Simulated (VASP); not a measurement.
The system is CuO.

```xyz
4
Lattice="2.3446 -1.7134 0.0000 2.3446 1.7134 0.0000 -0.8605 0.0000 5.0594" Properties=species:S:1:pos:R:3 pbc="T T T"
Cu    1.1723    0.8457    0.0000
Cu    0.7420   -0.8457    2.5297
O     2.0724   -0.2841    1.2836
O     1.6421    0.2841    3.8133
```

Base run:

```yaml
Program: VASP 6.6.1
Functional: LDA
Potentials_or_basis: VASP PAW LDA potentials, release 64 (Cu, O)
Cutoff: 520 eV
k_mesh: 10 × 10 × 5
Occupations: fermi-dirac, width 0.05 eV
Spin: no spin polarisation
```

Its results: band gap on the k mesh zero (bands 17 and 18 overlap by 0.61 eV); pressure -8.7 GPa; largest force 0.784 eV/Å.

Question: The run is repeated on the same cell with these changes: potentials or basis from VASP PAW LDA potentials, release 64 (Cu, O) to VASP PAW LDA potentials, release 64 (Cu_sv_GW, O); cutoff from 520 eV to 820 eV; further incar settings from ALGO = Fast; EDIFF = 1e-06; NBANDS = 25 to ALGO = Normal; EDIFF = 1e-06; NBANDS = 33; valence electrons from 34 to 50. What comes out?

Answer: Band gap on the k mesh zero (bands 25 and 26 overlap by 0.60 eV); pressure -9.8 GPa; largest force 0.790 eV/Å.

Caveats: semilocal functionals often make such compounds metallic where correlation or magnetic order opens a gap, which also shifts bond lengths; the stress differs along the axes, from -11 to -5 GPa (at least some runs); the stress differs along the axes, from -12 to -6 GPa (at least some runs).

Run times: of two timed runs behind this (LDA single point; inputs of 4 atoms), the shorter took 1.9 min of wall time and the longer 3.6 min, on one MPI rank of AMD EPYC 9R45 (Zen 5) or virtual AMD Turin. Launch command: `mpirun -np 1 vasp_std > vasp.out`. The hosts were shared, so the times are rough.
